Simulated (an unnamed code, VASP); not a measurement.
**Cs3Li2 in VASP and in the unnamed code**

INCAR

```
SYSTEM = Cs3Li2
PREC = Accurate
ENCUT = 600
EDIFF = 1E-6
ISMEAR = 0
SIGMA = 0.1
LREAL = .False.
LASPH = .True.
NELM = 80
ALGO = Fast
ISIF = 3
LWAVE = .False.
LCHARG = .False.
GGA = PE
IBRION = 2
NSW = 90
EDIFFG = -0.04
```

KPOINTS

```
Automatic mesh
0
Gamma
  4 4 4
  0 0 0
```

File POSCAR:

```
Cs3Li2
1.0
    5.7077962100      0.0000000000      0.0000000000
    0.0000000000      5.7077962100      0.0000000000
    0.0000000000      0.0000000000      5.7077962100
Cs Li
3 2
Direct
    0.0000000000      0.5000000000      0.5000000000
    0.5000000000      0.0000000000      0.5000000000
    0.5000000000      0.5000000000      0.0000000000
    0.5000000000      0.5000000000      0.5000000000
    0.0000000000      0.0000000000      0.0000000000
```

Input for the unnamed code:

```yaml
crystal:
  lattice:
    - [5.70779621, 0.0, 0.0]
    - [0.0, 5.70779621, 0.0]
    - [0.0, 0.0, 5.70779621]
  atoms:
    - { symbol: Cs, position: [0.0, 0.5, 0.5] }
    - { symbol: Cs, position: [0.5, 0.0, 0.5] }
    - { symbol: Cs, position: [0.5, 0.5, 0.0] }
    - { symbol: Li, position: [0.5, 0.5, 0.5] }
    - { symbol: Li, position: [0.0, 0.0, 0.0] }
basis:
  ecutwfc: 420
kpoints:
  mp_grid: { grid: [4, 4, 4] }
hamiltonian:
  xc: pbe
scf:
  occupations: { method: gaussian, width: 0.1 }
  lower_state_search: "off"
output:
  forces: true
  stress: true
  eigenvalues: true
relax:
  adjacent_minimum: "off"
  f_tol: 0.04
  max_steps: 70
  cell: { stress_tol: 0.4 }
```

Alike in both runs: task relaxation of cell and atoms; functional PBE; k mesh 4 × 4 × 4; occupations gaussian, width 0.1 eV; no spin polarisation.

```csv
,VASP,unnamed code
version,VASP 6.6.1,unnamed code
potentials or method,"VASP PAW PBE potentials, release 64 (Cs_sv, Li_sv), cutoff 600 eV","scalar-relativistic, plane waves, PAW"
valence electrons in the cell,33,33
```

VASP gave:

- gap on the k mesh at the Fermi level, each at its own relaxed structure (eV): none
- relaxed volume (Å³/atom): 70.63
- relaxed cell length with the largest relative difference (Å): 7.068

Q: Which values does the unnamed code return?

A: gap on the k mesh at the Fermi level, each at its own relaxed structure (eV): none; relaxed volume (Å³/atom): 75.71; relaxed cell length with the largest relative difference (Å): 7.234.

A gap of «none» marks a metal or a gap that the smearing closes. One of these differences is far larger than is usual between the two programs; its cause wasn't traced.

Neither program's run includes spin-orbit coupling. Noted on VASP's run: the cutoff is short for stress, so the pressure is rough; the volume moved by over 15 %.

Run times:

|  | VASP | unnamed code |
| --- | --- | --- |
| wall time | not given | 32 s |
| run on | 1 core | 1 thread |
| processor | Intel Xeon 6975P-C (Granite Rapids) | Arm Neoverse V2 |
| launch command | `mpirun -np 1 vasp_std > vasp.out` | `dft run input.yaml --threads 1 --pin off --max-ram 2048MiB --backend cpu --events-out ev --progress --plain --runs-dir out` |

Each run was timed once on a host shared with other jobs, which can slow it. The unnamed code's time covers its whole relaxation, of 8 steps. The unnamed code was a development build. These times show the scale of the cost.
